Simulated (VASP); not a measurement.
# ZnFe2S4 (Fd-3m) in VASP: single point with r2SCAN

Aim: the single point of ZnFe2S4 with r2SCAN.

All numbers are computed with VASP 6.6.1; they aren't measurements. Logs are shortened: lines on timing, memory, paths and dates and some standing lists are left out, and cuts for length are marked.

## Step 1: The cell of the first run

It takes space group Fd-3m (No. 227, cubic). The conventional cell has a = 10.006 Å, b = 10.006 Å, c = 10.006 Å, α = 90.00°, β = 90.00°, γ = 90.00°. Within 3.1 Å of Zn (site symmetry -43m) lie 4 S at 2.33 Å. Within 3.2 Å of Fe (site symmetry -3m) lie 6 S at 2.41 Å. Within 3.1 Å of S (site symmetry 3m) lie 1 Zn at 2.33 Å and 3 Fe at 2.41 Å.

## Step 2: Single point, r2SCAN

The input, POSCAR:

```
ZnFe2S4
1.0
    0.0000000000      5.0028286800      5.0028286800
    5.0028286800      0.0000000000      5.0028286800
    5.0028286800      5.0028286800      0.0000000000
Zn Fe S
2 4 8
Direct
    0.0000000000      0.0000000000      0.0000000000
    0.2500000000      0.2500000000      0.2500000000
    0.6250000000      0.6250000000      0.6250000000
    0.1250000000      0.6250000000      0.6250000000
    0.6250000000      0.6250000000      0.1250000000
    0.6250000000      0.1250000000      0.6250000000
    0.3842000000      0.3842000000      0.3842000000
    0.4026000000      0.8658000000      0.8658000000
    0.3842000000      0.3842000000      0.8474000000
    0.8658000000      0.4026000000      0.8658000000
    0.8474000000      0.3842000000      0.3842000000
    0.8658000000      0.8658000000      0.8658000000
    0.3842000000      0.8474000000      0.3842000000
    0.8658000000      0.8658000000      0.4026000000
```

The input, INCAR.step1:

```
SYSTEM = ZnFe2S4
PREC     = Accurate       ! precision mode
ENCUT    = 520            ! plane-wave cutoff, eV
ISMEAR   = -1             ! smearing method
SIGMA    = 0.1            ! smearing width, eV
LREAL    = .False.        ! projectors in reciprocal space
LASPH    = .True.         ! aspherical terms in the spheres
NELM     = 100            ! most SCF steps
NBANDS   = 65             ! bands
GGA      = PE             ! functional
ALGO     = Normal         ! electronic algorithm
EDIFF    = 1E-4           ! SCF threshold, eV
LWAVE    = .True.         ! write WAVECAR
LCHARG   = .False.        ! write CHGCAR
```

The input, INCAR.step2:

```
SYSTEM = ZnFe2S4
PREC     = Accurate       ! precision mode
ENCUT    = 520            ! plane-wave cutoff, eV
EDIFF    = 1E-6           ! SCF threshold, eV
ISMEAR   = -1             ! smearing method
SIGMA    = 0.1            ! smearing width, eV
LREAL    = .False.        ! projectors in reciprocal space
LASPH    = .True.         ! aspherical terms in the spheres
NELM     = 100            ! most SCF steps
ALGO     = Normal         ! electronic algorithm
ISIF     = 2              ! what is computed and relaxed
LWAVE    = .False.        ! write WAVECAR
LCHARG   = .False.        ! write CHGCAR
METAGGA  = R2SCAN         ! meta-GGA
LMIXTAU  = .True.       
NBANDS   = 65             ! bands
ISTART   = 1
```

The input, KPOINTS:

```
Automatic mesh
0
Gamma
  6 6 6
  0 0 0
```

Potentials or basis: VASP PAW PBE potentials, release 64 (Zn, Fe, S).

Started as:

```sh
> cat potpaw_PBE.64/Zn/POTCAR potpaw_PBE.64/Fe/POTCAR potpaw_PBE.64/S/POTCAR > POTCAR
> cp INCAR.step1 INCAR
> mpirun -np 1 vasp_std > vasp.out
> cp INCAR.step2 INCAR
> mpirun -np 1 vasp_std > vasp.out
```

OUTCAR:

```text
SYSTEM = ZnFe2S4
   PREC = Accurate
   ENCUT = 520
   EDIFF = 1E-6
   ISMEAR = -1
   LREAL = .False.
   LASPH = .True.
   NELM = 100
   ISIF = 2
   METAGGA = R2SCAN
   ISTART = 1

 ion  position               nearest neighbor table
   1  0.000  0.000  0.000-  12 2.33  10 2.33   8 2.33  14 2.33
   2  0.250  0.250  0.250-   7 2.33   9 2.33  11 2.33  13 2.33
   3  0.625  0.625  0.625-   8 2.41  10 2.41  11 2.41  13 2.41   9 2.41  14 2.41
   4  0.125  0.625  0.625-   7 2.41   9 2.41  12 2.41  14 2.41  13 2.41  10 2.41
   5  0.625  0.625  0.125-   8 2.41  10 2.41  11 2.41  13 2.41  12 2.41   7 2.41
   6  0.625  0.125  0.625-   7 2.41   9 2.41  12 2.41  14 2.41   8 2.41  11 2.41
   7  0.384  0.384  0.384-   2 2.33   4 2.41   6 2.41   5 2.41
   8  0.403  0.866  0.866-   1 2.33   3 2.41   5 2.41   6 2.41
   9  0.384  0.384  0.847-   2 2.33   4 2.41   6 2.41   3 2.41
  10  0.866  0.403  0.866-   1 2.33   3 2.41   5 2.41   4 2.41
  11  0.847  0.384  0.384-   2 2.33   3 2.41   5 2.41   6 2.41
  12  0.866  0.866  0.866-   1 2.33   4 2.41   6 2.41   5 2.41
  13  0.384  0.847  0.384-   2 2.33   3 2.41   5 2.41   4 2.41
  14  0.866  0.866  0.403-   1 2.33   4 2.41   6 2.41   3 2.41

  LATTYP: Found a face centered cubic cell.
 ALAT       =    10.0056573600

  Lattice vectors:

 A1 = (   0.0000000000,   5.0028286800,   5.0028286800)
 A2 = (   5.0028286800,   0.0000000000,   5.0028286800)
 A3 = (   5.0028286800,   5.0028286800,   0.0000000000)

Analysis of symmetry for initial positions (statically):
=====================================================================
 Subroutine PRICEL returns:
 Original cell was already a primitive cell.

 Routine SETGRP: Setting up the symmetry group for a
 face centered cubic supercell.

 Subroutine GETGRP returns: Found 48 space group operations
 (whereof 24 operations were pure point group operations)
 out of a pool of 48 trial point group operations.

The static configuration has the point symmetry T_d .
 The point group associated with its full space group is O_h .

Analysis of symmetry for dynamics (positions and initial velocities):
=====================================================================
 Subroutine PRICEL returns:
 Original cell was already a primitive cell.

 Routine SETGRP: Setting up the symmetry group for a
[... 133 lines left out ...]
   NELECT =     104.0000    total number of electrons
   NUPDOWN=      -1.0000    fix difference up-down
   EMIN   =  10.00;   EMAX   =-10.00  energy-range for DOS
   EFERMI =   0.00;   METHOD = LEGACY
   ISMEAR =    -1;   SIGMA  =   0.10  broadening in eV -4-tet -1-fermi 0-gaus
   EFERMI_NEDOS =   21; number of points for ismear=-14 and -15
   IALGO  =     38    algorithm
   IMIX   =      4    mixing-type and parameters
     AMIX     =   0.40;   BMIX     =  1.00
     AMIX_MAG =   1.60;   BMIX_MAG =  1.00
  volume/ion in A,a.u.               =      17.89       120.71
  Fermi-wavevector in a.u.,A,eV,Ry     =   1.221407  2.308124 20.297640  1.491834
  Thomas-Fermi vector in A             =   2.356590
   LORBIT       =      0    0 simple, 1 ext, 2 COOP (PROOUT), +10 PAW based schemes
   METAGGA = R2SCAN    functional components
   LHFCALC =     F    Hartree Fock is set to
   AEXX    =    0.0000 exact exchange contribution
   IVDW    =     0    specifies the selected vdW correction
   LEPSILON=     F    determine dielectric tensor
   LRPA    =     F    only Hartree local field effects (RPA)
 non-spin polarized calculation
  energy-cutoff  :      520.00
  volume of cell :      250.42
 maximum number of plane-waves:      6782
 NGX is ok and might be reduce to    54

 number of electron     103.9999996 magnetization

 Free energy of the ion-electron system (eV)
  ---------------------------------------------------
  ext. energy  EPLUGINS =         0.00000000
  ---------------------------------------------------
  free energy    TOTEN  =      -143.96226469 eV

  energy without entropy =     -143.35023928  energy(sigma->0) =     -143.65625199

 E-fermi :   3.5723     XC(G=0): -10.8309

 val. band max:        3.5599933028   @ k =   0.1667   0.1667   0.0000
 cond. band min:       3.6078188358   @ k =   0.5000   0.1667   0.0000
 fundamental gap:      0.0478255330
 Fermi energy:         3.5723066242

 k-point     1 :       0.0000    0.0000    0.0000
  band No.  band energies     occupation
      1     -10.9102      2.00000
      2      -9.5529      2.00000
      3      -9.2645      2.00000
      4      -9.2645      2.00000
      5      -9.2645      2.00000
      6      -9.0574      2.00000
[... 1061 lines left out ...]
     63       9.3641      0.00000
     64       9.3641      0.00000
 [bands above 64 left out]

------------------------ aborting loop because EDIFF is reached ----------------------------------------

  FORCE on cell =-STRESS in cart. coord.  units (eV):
  Direction    XX          YY          ZZ          XY          YZ          ZX
  --------------------------------------------------------------------------------------
  -------------------------------------------------------------------------------------
  Total      -19.1412069    -19.1412069    -19.1412069      0.0000000      0.0000000      0.0000000
  in kB     -122.4624689   -122.4624689   -122.4624689      0.0000000      0.0000000      0.0000000
  external PRESSURE =    -122.4624689 kB  Pullay stress =       0.0000000 kB

 VOLUME and BASIS-vectors are now :
 -----------------------------------------------------------------------------
  energy-cutoff  :      520.00
  volume of cell :      250.42
      direct lattice vectors                 reciprocal lattice vectors
     0.000000000  5.002828680  5.002828680    -0.099943458  0.099943458  0.099943458
     5.002828680  0.000000000  5.002828680     0.099943458 -0.099943458  0.099943458
     5.002828680  5.002828680  0.000000000     0.099943458  0.099943458 -0.099943458

 POSITION                                       TOTAL-FORCE (eV/Angst)
 -----------------------------------------------------------------------------------
      0.00000      0.00000      0.00000        -0.000000     -0.000000     -0.000000
      2.50141      2.50141      2.50141        -0.000000      0.000000     -0.000000
      6.25354      6.25354      6.25354        -0.000000      0.000000     -0.000000
      6.25354      3.75212      3.75212        -0.000000     -0.000000     -0.000000
      3.75212      3.75212      6.25354        -0.000000      0.000000     -0.000000
      3.75212      6.25354      3.75212        -0.000000     -0.000000     -0.000000
      3.84417      3.84417      3.84417         0.831680      0.831680      0.831680
      8.66290      6.34559      6.34559        -0.831680      0.831680      0.831680
      6.16148      6.16148      3.84417        -0.831680     -0.831680      0.831680
      6.34559      8.66290      6.34559         0.831680     -0.831680      0.831680
      3.84417      6.16148      6.16148         0.831680     -0.831680     -0.831680
      8.66290      8.66290      8.66290        -0.831680     -0.831680     -0.831680
      6.16148      3.84417      6.16148        -0.831680      0.831680     -0.831680
      6.34559      6.34559      8.66290         0.831680      0.831680     -0.831680
 -----------------------------------------------------------------------------------
    total drift:                                0.000000     -0.000000      0.000000

  FREE ENERGIE OF THE ION-ELECTRON SYSTEM (eV)
  ---------------------------------------------------
  free  energy   TOTEN  =      -143.9622646918 eV

  energy  without entropy=     -143.3502392818  energy(sigma->0) =     -143.65625199
```

OUTCAR.step1:

```text
SYSTEM = ZnFe2S4
   PREC = Accurate
   ENCUT = 520
   ISMEAR = -1
   LREAL = .False.
   LASPH = .True.
[... 1332 lines left out ...]
      8.66290      8.66290      8.66290        -0.949277     -0.949277     -0.949277
      6.16148      3.84417      6.16148        -0.949277      0.949277     -0.949277
      6.34559      6.34559      8.66290         0.949277      0.949277     -0.949277
 -----------------------------------------------------------------------------------
    total drift:                                0.000000     -0.000000      0.000000

  FREE ENERGIE OF THE ION-ELECTRON SYSTEM (eV)
  ---------------------------------------------------
  free  energy   TOTEN  =       -72.8092998771 eV

  energy  without entropy=      -72.1481845236  energy(sigma->0) =      -72.47874220
```

OSZICAR.step1:

```text
N       E                     dE             d eps       ncg     rms          rms(c)
DAV:   1     0.981975254012E+03    0.98198E+03   -0.44032E+04  2080   0.172E+03
DAV:   2     0.859160286897E+02   -0.89606E+03   -0.86590E+03  2080   0.431E+02
DAV:   3    -0.698601838062E+02   -0.15578E+03   -0.14485E+03  2801   0.178E+02
DAV:   4    -0.826657458475E+02   -0.12806E+02   -0.12472E+02  2648   0.514E+01
DAV:   5    -0.831454206643E+02   -0.47967E+00   -0.47784E+00  2976   0.108E+01    0.315E+01
DAV:   6    -0.115830836559E+03   -0.32685E+02   -0.17645E+02  2920   0.121E+02    0.715E+01
DAV:   7    -0.705672066399E+02    0.45264E+02   -0.58302E+01  2571   0.172E+02    0.136E+01
DAV:   8    -0.730592122436E+02   -0.24920E+01   -0.29726E+01  2551   0.293E+01    0.621E+00
DAV:   9    -0.727827038200E+02    0.27651E+00   -0.18734E+00  2921   0.160E+01    0.176E+00
DAV:  10    -0.728088673959E+02   -0.26164E-01   -0.33468E-01  2647   0.263E+00    0.904E-01
DAV:  11    -0.728080931028E+02    0.77429E-03   -0.20638E-02  2693   0.156E+00    0.442E-01
DAV:  12    -0.728092651283E+02   -0.11720E-02   -0.68677E-03  2388   0.386E-01    0.180E-01
DAV:  13    -0.728092998771E+02   -0.34749E-04   -0.39727E-04  2010   0.168E-01
   1 F= -.72809300E+02 E0= -.72478742E+02  d E =-.661115E+00
```

Run time: 38 min. Hardware: 1 thread of Intel Xeon Platinum 8259CL at 2.50GHz (Skylake/Cascade Lake), shared host; peak memory 0.55 GiB.

Results:

```
Free energy            : -143.9623 eV
Pressure               : -12.2 GPa
Largest force          : 1.441 eV/Å
Band gap on the k mesh : zero (bands 52 and 53 overlap by 0.22 eV)
```

Forces on the atoms (eV/Å):
```
Zn   0.000  0.000  0.000
Zn   0.000  0.000  0.000
Fe   0.000  0.000  0.000
Fe   0.000  0.000  0.000
Fe   0.000  0.000  0.000
Fe   0.000  0.000  0.000
S    0.832  0.832  0.832
S   -0.832  0.832  0.832
S   -0.832 -0.832  0.832
S    0.832 -0.832  0.832
S    0.832 -0.832 -0.832
S   -0.832 -0.832 -0.832
S   -0.832  0.832 -0.832
S    0.832  0.832 -0.832
```

Caveat: the cell stands under tension; the PAW data sets were made with another functional, which shifts forces and pressure a little; the run has no spin polarisation. Spin polarisation is off, so any magnetic state and its effect on volume and gap are missing.

The gap in the log of VASP goes by the Fermi energy; the results here count the filled bands.